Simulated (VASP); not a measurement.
# Si (R-3m) in VASP: notebook

Aim: see how the results for Si move with the level of theory and the settings. Levels: PBE, HSE06. Tasks: relaxation of the atoms, single point.

Program: VASP 6.6.1. These are calculated values, not measurements. Logs are shortened: lines on timing, memory, paths and dates and some standing lists are left out, and cuts for length are marked.

## (1) The cell of the first run

Symmetry: R-3m, No. 166, trigonal system. Conventional cell: a = 3.834 Å, b = 3.834 Å, c = 9.501 Å, α = 90.00°, β = 90.00°, γ = 120.00°. Si (site symmetry 3m) has 4 Si at 2.35 to 2.38 Å within 3.1 Å.

## (2) Relaxation of the atoms, PBE

The input, INCAR:

```
SYSTEM = Si
PREC = Accurate ; ENCUT = 520
EDIFF = 1E-7 ; ISMEAR = 0
SIGMA = 0.01 ; LREAL = .FALSE.
LASPH = .TRUE. ; NELM = 60
ALGO = Normal ; ISIF = 2
LWAVE = .FALSE. ; LCHARG = .FALSE.
GGA = PE ; IBRION = 2
NSW = 80 ; EDIFFG = -5E-4
KPAR = 2
```

The input, KPOINTS:

```
regular mesh
0
G
  12 12 12
  0 0 0
```

The input, POSCAR:

```
Si
1.0
    0.0210460231      2.7321321031      2.7321321031
    2.7321321031      0.0210460231      2.7321321031
    2.7321321031      2.7321321031      0.0210460231
Si
2
Direct
    0.0000000000      0.0000000000      0.0000000000
    0.2500000000      0.2500000000      0.2500000000
```

Potentials or basis: VASP PAW PBE potentials, release 64 (Si).

Started as:

```
> cat potpaw_PBE.64/Si/POTCAR > POTCAR
> mpirun -np 2 vasp_std > vasp.out
```

OUTCAR:

```text
SYSTEM = Si
   PREC = Accurate
   ENCUT = 520
   EDIFF = 1E-7
   ISMEAR = 0
   LREAL = .FALSE.
   LASPH = .TRUE.
   NELM = 60
   ISIF = 2
   GGA = PE
   IBRION = 2
   NSW = 80
   EDIFFG = -5E-4

 ion  position               nearest neighbor table
   1  0.000  0.000  0.000-   2 2.35   2 2.35   2 2.35   2 2.38
   2  0.250  0.250  0.250-   1 2.35   1 2.35   1 2.35   1 2.38

  LATTYP: Found a trigonal (rhomboedric) cell.
 ALAT       =     3.8638755923
 COS(alpha) =     0.5076880872

  Lattice vectors:

 A1 = (   0.0210460231,   2.7321321031,   2.7321321031)
 A2 = (   2.7321321031,   0.0210460231,   2.7321321031)
 A3 = (   2.7321321031,   2.7321321031,   0.0210460231)

Analysis of symmetry for initial positions (statically):
=====================================================================
 Subroutine PRICEL returns:
 Original cell was already a primitive cell.

 Routine SETGRP: Setting up the symmetry group for a
 trigonal (rhombohedral) supercell.

 Subroutine GETGRP returns: Found 12 space group operations
 (whereof  6 operations were pure point group operations)
 out of a pool of 12 trial point group operations.

The static configuration has the point symmetry C_3v.
 The point group associated with its full space group is D_3d.

Analysis of symmetry for dynamics (positions and initial velocities):
=====================================================================
 Subroutine PRICEL returns:
 Original cell was already a primitive cell.

 Routine SETGRP: Setting up the symmetry group for a
 trigonal (rhombohedral) supercell.

 Subroutine GETGRP returns: Found 12 space group operations
 (whereof  6 operations were pure point group operations)
 out of a pool of 12 trial point group operations.

The dynamic configuration has the point symmetry C_3v.
 The point group associated with its full space group is D_3d.

 Subroutine INISYM returns: Found 12 space group operations
 (whereof  6 operations are pure point group operations),
 and found     1 'primitive' translations

----------------------------------------------------------------------------------------

                                     Primitive cell

  volume of cell :      40.3170

  direct lattice vectors                    reciprocal lattice vectors
     0.021046023  2.732132103  2.732132103    -0.185135545  0.183720320  0.183720320
     2.732132103  0.021046023  2.732132103     0.183720320 -0.185135545  0.183720320
     2.732132103  2.732132103  0.021046023     0.183720320  0.183720320 -0.185135545

  length of vectors
     3.863875592  3.863875592  3.863875592     0.319032101  0.319032101  0.319032101

  position of ions in fractional coordinates (direct lattice)
     0.000000000  0.000000000  0.000000000
     0.250000000  0.250000000  0.250000000

  ion indices of the primitive-cell ions
   primitive index   ion index
                 1           1
                 2           2

----------------------------------------------------------------------------------------

 KPOINTS: regular mesh

Automatic generation of k-mesh.
 Grid dimensions read from file:
 generate k-points for:   12   12   12

 Generating k-lattice:

  Cartesian coordinates                     Fractional coordinates (reciprocal lattice)
    -0.015427962  0.015310027  0.015310027     0.083333333  0.000000000  0.000000000
     0.015310027 -0.015427962  0.015310027     0.000000000  0.083333333  0.000000000
     0.015310027  0.015310027 -0.015427962     0.000000000  0.000000000  0.083333333

  Length of vectors
     0.026586008  0.026586008  0.026586008

  Shift w.r.t. Gamma in fractional coordinates (k-lattice)
     0.000000000  0.000000000  0.000000000

 Subroutine IBZKPT returns following result:
 ===========================================

 Found    189 irreducible k-points:

 Following reciprocal coordinates:
            Coordinates               Weight
  0.000000  0.000000  0.000000      1.000000
  0.083333  0.000000 -0.000000      6.000000
  0.166667  0.000000  0.000000      6.000000
  0.250000  0.000000 -0.000000      6.000000
  0.333333 -0.000000 -0.000000      6.000000
  0.416667 -0.000000  0.000000      6.000000
[... 16 lines left out ...]
  0.500000  0.166667 -0.000000     12.000000
 -0.416667  0.166667  0.000000     12.000000
 [... further k-points ...]
   k-points           NKPTS =    189   k-points in BZ     NKDIM =    189   number of bands    NBANDS=      8
   number of dos      NEDOS =    301   number of ions     NIONS =      2
   total plane-waves  NPLWV =  27000
   dimension x,y,z NGX =    30 NGY =   30 NGZ =   30
   dimension x,y,z NGXF=    60 NGYF=   60 NGZF=   60
   ions per type =               2
   NGX,Y,Z   is equivalent  to a cutoff of  12.91, 12.91, 12.91 a.u.
   NGXF,Y,Z  is equivalent  to a cutoff of  25.82, 25.82, 25.82 a.u.
 SYSTEM =  Si
   PREC   = accura    normal or accurate (medium, high low for compatibility)
   ISTART =      0    job   : 0-new  1-cont  2-samecut
   ICHARG =      2    charge: 1-file 2-atom 10-const
   ISPIN  =      1    spin polarized calculation?
   LNONCOLLINEAR =      F non collinear calculations
   LSORBIT =      F    spin-orbit coupling
   LASPH  =      T    aspherical Exc in radial PAW
   ENCUT  =  520.0 eV  38.22 Ry    6.18 a.u.   7.18  7.18  7.18*2*pi/ulx,y,z
   NELM   =     60;   NELMIN=  2; NELMDL= -5     # of ELM steps
   EDIFF  = 0.1E-06   stopping-criterion for ELM
   LREAL  =      F    real-space projection
   EDIFFG = -.5E-03   stopping-criterion for IOM
   NSW    =     80    number of steps for IOM
   IBRION =      2    ionic relax: 0-MD 1-quasi-New 2-CG
   NFREE  =      1    steps in history (QN), initial steepest desc. (CG)
   ISIF   =      2    stress and relaxation
   ISYM   =      2    0-nonsym 1-usesym 2-fastsym
   POTIM  = 0.5000    time-step for ionic-motion
   TEBEG  =    0.0;   TEEND  =   0.0 temperature during run
   PSTRESS=    0.0 pullay stress
   NELECT =       8.0000    total number of electrons
   NUPDOWN=      -1.0000    fix difference up-down
   EMIN   =  10.00;   EMAX   =-10.00  energy-range for DOS
   EFERMI =   0.00;   METHOD = LEGACY
   ISMEAR =     0;   SIGMA  =   0.01  broadening in eV -4-tet -1-fermi 0-gaus
   EFERMI_NEDOS =   21; number of points for ismear=-14 and -15
   IALGO  =     38    algorithm
   IMIX   =      4    mixing-type and parameters
     AMIX     =   0.40;   BMIX     =  1.00
     AMIX_MAG =   1.60;   BMIX_MAG =  1.00
  volume/ion in A,a.u.               =      20.16       136.04
  Fermi-wavevector in a.u.,A,eV,Ry     =   0.954866  1.804434 12.405360  0.911768
  Thomas-Fermi vector in A             =   2.083651
   LORBIT       =      0    0 simple, 1 ext, 2 COOP (PROOUT), +10 PAW based schemes
   GGA     = PE    functional components
   LHFCALC =     F    Hartree Fock is set to
   AEXX    =    0.0000 exact exchange contribution
   IVDW    =     0    specifies the selected vdW correction
   LEPSILON=     F    determine dielectric tensor
   LRPA    =     F    only Hartree local field effects (RPA)
 conjugate gradient relaxation of ions
 non-spin polarized calculation
 Gauss-broadening in eV      SIGMA  =   0.01
  energy-cutoff  :      520.00
  volume of cell :       40.32
 maximum number of plane-waves:      1102
 NGX is ok and might be reduce to    30

--------------------------------------- Ionic step        1  -------------------------------------------

 number of electron       8.0000001 magnetization

 Free energy of the ion-electron system (eV)
  ---------------------------------------------------
  ext. energy  EPLUGINS =         0.00000000
  ---------------------------------------------------
  free energy    TOTEN  =       -10.84520437 eV

  energy without entropy =      -10.84520437  energy(sigma->0) =      -10.84520437

------------------------ aborting loop because EDIFF is reached ----------------------------------------

  FORCE on cell =-STRESS in cart. coord.  units (eV):
  Direction    XX          YY          ZZ          XY          YZ          ZX
  --------------------------------------------------------------------------------------
  -------------------------------------------------------------------------------------
  Total        0.3269736      0.3269736      0.3269736     -0.1978054     -0.1978054     -0.1978054
  in kB       12.9937805     12.9937805     12.9937805     -7.8606936     -7.8606936     -7.8606936
  external PRESSURE =      12.9937805 kB  Pullay stress =       0.0000000 kB

 VOLUME and BASIS-vectors are now :
 -----------------------------------------------------------------------------
  energy-cutoff  :      520.00
  volume of cell :       40.32
      direct lattice vectors                 reciprocal lattice vectors
     0.021046023  2.732132103  2.732132103    -0.185135545  0.183720320  0.183720320
     2.732132103  0.021046023  2.732132103     0.183720320 -0.185135545  0.183720320
     2.732132103  2.732132103  0.021046023     0.183720320  0.183720320 -0.185135545
[... 37 lines left out ...]
 POSITION                                       TOTAL-FORCE (eV/Angst)
 -----------------------------------------------------------------------------------
      0.00346      0.00346      0.00346        -0.019085     -0.019085     -0.019085
      1.36787      1.36787      1.36787         0.019085      0.019085      0.019085
 -----------------------------------------------------------------------------------
    total drift:                                0.000000      0.000000     -0.000000

  FREE ENERGIE OF THE ION-ELECTRON SYSTEM (eV)
  ---------------------------------------------------
  free  energy   TOTEN  =       -10.8457550422 eV

  energy  without entropy=      -10.8457550422  energy(sigma->0) =      -10.84575504

--------------------------------------- Ionic step        3  -------------------------------------------

 number of electron       8.0000001 magnetization

 Free energy of the ion-electron system (eV)
  ---------------------------------------------------
  ext. energy  EPLUGINS =         0.00000000
  ---------------------------------------------------
  free energy    TOTEN  =       -10.84579587 eV

  energy without entropy =      -10.84579587  energy(sigma->0) =      -10.84579587

 E-fermi :   5.8912     XC(G=0):  -9.3824

 val. band max:        5.7927423689   @ k =   0.0000   0.0000   0.0000
 cond. band min:       6.3373260200   @ k =   0.4167   0.4167   0.0000
 fundamental gap:      0.5445836511
 Fermi energy:         5.8911997595

 k-point     1 :       0.0000    0.0000    0.0000
  band No.  band energies     occupation
      1      -6.1537      2.00000
      2       5.6850      2.00000
      3       5.7927      2.00000
      4       5.7927      2.00000
      5       8.2125      0.00000
      6       8.3631      0.00000
      7       8.3631      0.00000
      8       9.0735      0.00000

 k-point     2 :       0.0833    0.0000   -0.0000
  band No.  band energies     occupation
      1      -6.0627      2.00000
      2       4.9279      2.00000
      3       5.5561      2.00000
      4       5.6463      2.00000
      5       8.3021      0.00000
      6       8.4899      0.00000
      7       8.5751      0.00000
      8       9.7633      0.00000
[... 221 lines left out ...]
 k-point    23 :       0.5000    0.1667   -0.0000
  band No.  band energies     occupation
      1      -3.6658      2.00000
      2      -0.8061      2.00000
      3       2.9892      2.00000
      4       3.9540      2.00000
      5       7.7562      0.00000
      6       9.8415      0.00000
      7      10.3534      0.00000
      8      12.2616      0.00000

 k-point    24 :      -0.4167    0.1667    0.0000
  band No.  band energies     occupation
      1      -3.5453      2.00000
      2      -0.9735      2.00000
      3       2.7813      2.00000
      4       4.1394      2.00000
      5       7.8965      0.00000
      6       9.7847      0.00000
      7      10.1281      0.00000
      8      13.8163      0.00000

 [... further k-points ...]
[... 5 lines left out ...]
  --------------------------------------------------------------------------------------
  -------------------------------------------------------------------------------------
  Total        0.3228164      0.3228164      0.3228164     -0.1474444     -0.1474444     -0.1474444
  in kB       12.8285741     12.8285741     12.8285741     -5.8593723     -5.8593723     -5.8593723
  external PRESSURE =      12.8285741 kB  Pullay stress =       0.0000000 kB

 VOLUME and BASIS-vectors are now :
 -----------------------------------------------------------------------------
  energy-cutoff  :      520.00
  volume of cell :       40.32
      direct lattice vectors                 reciprocal lattice vectors
     0.021046023  2.732132103  2.732132103    -0.185135545  0.183720320  0.183720320
     2.732132103  0.021046023  2.732132103     0.183720320 -0.185135545  0.183720320
     2.732132103  2.732132103  0.021046023     0.183720320  0.183720320 -0.185135545

 POSITION                                       TOTAL-FORCE (eV/Angst)
 -----------------------------------------------------------------------------------
      0.00274      0.00274      0.00274        -0.000098     -0.000098     -0.000098
      1.36859      1.36859      1.36859         0.000098      0.000098      0.000098
 -----------------------------------------------------------------------------------
    total drift:                               -0.000000     -0.000000      0.000000

  FREE ENERGIE OF THE ION-ELECTRON SYSTEM (eV)
  ---------------------------------------------------
  free  energy   TOTEN  =       -10.8457958711 eV

  energy  without entropy=      -10.8457958711  energy(sigma->0) =      -10.84579587

 reached required accuracy - stopping structural energy minimisation
```

Run time: 45 s. Hardware: 2 MPI ranks of Intel Xeon Platinum 8488C (Sapphire Rapids), shared host; peak memory 0.18 GiB.

What came out:

* Free energy: -10.8458 eV
* Energy gained by relaxing: 0.3 meV/atom
* Ionic steps: 3
* Pressure after relaxing: 1.3 GPa
* Band gap on the k mesh: 0.54 eV (least direct gap 2.42 eV)

The path:
```tsv
step	energy change (eV)	largest force (eV/Å)	pressure (GPa)
1	0.0000	0.1241	1.30
2	-0.0006	0.0331	1.28
3	-0.0006	0.0002	1.28
```

Final structure:
```xyz
2
Lattice="0.0210 2.7321 2.7321 2.7321 0.0210 2.7321 2.7321 2.7321 0.0210" Properties=species:S:1:pos:R:3 pbc="T T T"
Si    0.0027    0.0027    0.0027
Si    1.3686    1.3686    1.3686
```

Levels at points of the mesh, in eV from the valence-band top:
| k point | band 2 | band 3 | band 4 | band 5 | band 6 | band 7 |
| --- | --- | --- | --- | --- | --- | --- |
| (0.00, 0.00, 0.00) | -0.11 | 0.00 | 0.00 | 2.42 | 2.57 | 2.57 |
| (0.50, 0.00, 0.00) | -6.96 | -1.27 | -1.22 | 1.44 | 3.26 | 3.32 |
| (0.50, 0.50, 0.00) | -7.81 | -2.92 | -2.82 | 0.63 | 0.75 | 9.99 |
| (0.50, 0.50, 0.50) | -6.99 | -1.16 | -1.16 | 1.60 | 3.36 | 3.36 |

A k mesh can miss the band edges.

## (3) Single point, HSE06

The input, POSCAR:

```
Si
1.0
    0.0210460231      2.7321321031      2.7321321031
    2.7321321031      0.0210460231      2.7321321031
    2.7321321031      2.7321321031      0.0210460231
Si
2
Direct
    0.0005024156      0.0005024156      0.0005024156
    0.2494975844      0.2494975844      0.2494975844
```

The input, INCAR.step1:

```
PREC = Accurate
ENCUT = 520
EDIFF = 1E-5
ISMEAR = 0
SIGMA = 0.01
LREAL = False
LASPH = True
NELM = 60
ALGO = Normal
ISIF = 2
LWAVE = True
LCHARG = False
NBANDS = 11
GGA = PE
KPAR = 2
```

The input, INCAR.step2:

```
PREC = Accurate
ENCUT = 520
EDIFF = 1E-6
ISMEAR = 0
SIGMA = 0.01
LREAL = False
LASPH = True
NELM = 60
ALGO = Normal
ISIF = 2
LWAVE = False
LCHARG = False
GGA = PE
LHFCALC = True
HFSCREEN = 0.2079
PRECFOCK = Normal
NBANDS = 11
ISTART = 1
KPAR = 2
```

The input, KPOINTS:

```
regular mesh
0
Gamma
  8 8 8
```

Potentials or basis: VASP PAW PBE potentials, release 64 (Si).

Started as:

```
> cat potpaw_PBE.64/Si/POTCAR > POTCAR
> cp INCAR.step1 INCAR
> mpirun -np 2 vasp_std > vasp.out
> cp INCAR.step2 INCAR
> mpirun -np 2 vasp_std > vasp.out
```

Wall time 41 min (2 MPI ranks of Intel Xeon Platinum 8488C (Sapphire Rapids), shared host); peak memory 0.3 GiB.

It converged, with:

* Free energy: -12.5475 eV
* Pressure: -0.5 GPa
* Largest force: 0.008 eV/Å
* Band gap on the k mesh: 1.15 eV (least direct gap 3.17 eV)

Forces in eV/Å, atoms in the order of the input:
```
Si  -0.004 -0.004 -0.004
Si   0.004  0.004  0.004
```

Stress tensor (GPa, compression positive):
```
-0.53 -0.62 -0.62
-0.62 -0.53 -0.62
-0.62 -0.62 -0.53
```

Levels at points of the mesh, in eV from the valence-band top:
```csv
k point,band 1,band 2,band 3,band 4,band 5,band 6,band 7,band 8
"(0.00, 0.00, 0.00)",-13.28,-0.11,0.00,0.00,3.17,3.33,3.33,4.21
"(0.50, 0.00, 0.00)",-10.68,-7.71,-1.39,-1.34,2.13,4.05,4.12,8.54
"(0.50, 0.50, 0.00)",-8.70,-8.67,-3.21,-3.10,1.20,1.32,11.35,11.40
"(0.50, 0.50, 0.50)",-10.77,-7.74,-1.27,-1.27,2.30,4.15,4.15,8.66
```

Caveat: the PAW data sets were made with another functional, which shifts forces and pressure a little. A k mesh can miss the band edges.
